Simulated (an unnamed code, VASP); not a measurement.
## Two plane-wave programs on CaMgF6

INCAR

```
PREC = Accurate
ENCUT = 600
EDIFF = 1E-6
ISMEAR = -1
SIGMA = 0.0261
LREAL = F
LASPH = T
NELM = 120
ALGO = Normal
ISIF = 2
LWAVE = F
LCHARG = F
GGA = PE
NBANDS = 37
GGA_COMPAT = F
```

KPOINTS

```
regular mesh
0
Gamma
  6 6 6
```

File POSCAR:

```
CaMgF6
1.0
    5.2088340000      0.0000000000      0.0000000000
   -2.6044170000      4.5109890000      0.0000000000
   -2.6044170000      1.5036630000      4.8973670000
Mg F Ca
1 6 1
Direct
    0.0000000000      0.0000000000      0.0000000000
    0.2450000000      0.0950000000      0.7900000000
    0.9050000000      0.3600000000      0.7900000000
    0.6400000000      0.7550000000      0.7900000000
    0.7550000000      0.9050000000      0.2100000000
    0.0950000000      0.6400000000      0.2100000000
    0.3600000000      0.2450000000      0.2100000000
    0.5000000000      0.5000000000      0.5000000000
```

Input for the unnamed code:

```yaml
crystal:
  lattice:
    - [5.208834, 0.0, 0.0]
    - [-2.604417, 4.510989, 0.0]
    - [-2.604417, 1.503663, 4.897367]
  atoms:
    - { symbol: Mg, position: [0.0, 0.0, 0.0] }
    - { symbol: F, position: [0.245, 0.095, 0.79] }
    - { symbol: F, position: [0.905, 0.36, 0.79] }
    - { symbol: F, position: [0.64, 0.755, 0.79] }
    - { symbol: F, position: [0.755, 0.905, 0.21] }
    - { symbol: F, position: [0.095, 0.64, 0.21] }
    - { symbol: F, position: [0.36, 0.245, 0.21] }
    - { symbol: Ca, position: [0.5, 0.5, 0.5] }
  symmetry: { tolerance: 0.0003 }
kpoints:
  mp_grid: { grid: [6, 6, 6], shift: [0, 0, 0] }
  band_path:
    path:
      - [0.0, 0.0, 0.0]
      - [0.0, 0.0, -0.5]
      - [-0.27048644, -0.27048644, -0.5]
      - [-0.27048644, -0.45902713, -0.22951356]
      - [-0.5, 0.0, 0.0]
      - [0.0, 0.0, 0.0]
      - [-0.36475678, -0.36475678, 0.0]
      - [-0.27048644, -0.36475678, -0.36475678]
      - [0.0, -0.5, -0.5]
      - [0.0, 0.0, 0.0]
    npoints: 6
magnetization:
  spin_polarized: false
scf:
  occupations: { method: fermi_dirac, width: 0.0261 }
  lower_state_search: "off"
  max_iter: 200
hamiltonian:
  pseudopotentials: { kind: paw }
  xc: pbe
basis:
  ecutwfc: 420
  fft_grid_basis: typed
output:
  forces: true
  stress: true
  eigenvalues: true
  bader: true
  populations: true
  elf: true
  write_potential: true
  volumetric_format: npy
  dos:
    e_range: [-12, 8]
    de: 0.05
    projected: { site_lists: { Ca: [Ca], F: [F], Mg: [Mg] } }
checkpoint:
  read: saved_state
```

Alike in both runs: task single point; functional PBE; k mesh 6 × 6 × 6; occupations fermi-dirac, width 0.0261 eV; no spin polarisation.

```csv
,VASP,unnamed code
version,VASP 6.6.1,unnamed code
potentials or method,"VASP PAW PBE potentials, release 64 (Mg, F, Ca_sv)",PAW plane waves
plane-wave cutoff (eV),600,420
valence electrons in the cell,54,62
```

VASP gave:

```
pressure (GPa)                                                : 7.0
traceless stress, the component that is largest in VASP (GPa) : 0.63
rms of the force components (eV/Å)                            : 0.380
```

Problem. What did the unnamed code give for the same quantities?

Solution. Pressure (GPa): 7.3; traceless stress, the component that is largest in VASP (GPa): 0.56; rms of the force components (eV/Å): 0.402.

Atom by atom the forces differ by 0.027 eV/Å (rms over components). With one functional, cell and mesh, what is left measures potentials, basis and numerics. VASP's potentials hold 54 valence electrons a cell and the unnamed code's 62, so a difference there can come from the potentials and not from the codes. The unnamed code's warnings: structure snapped to symmetry.
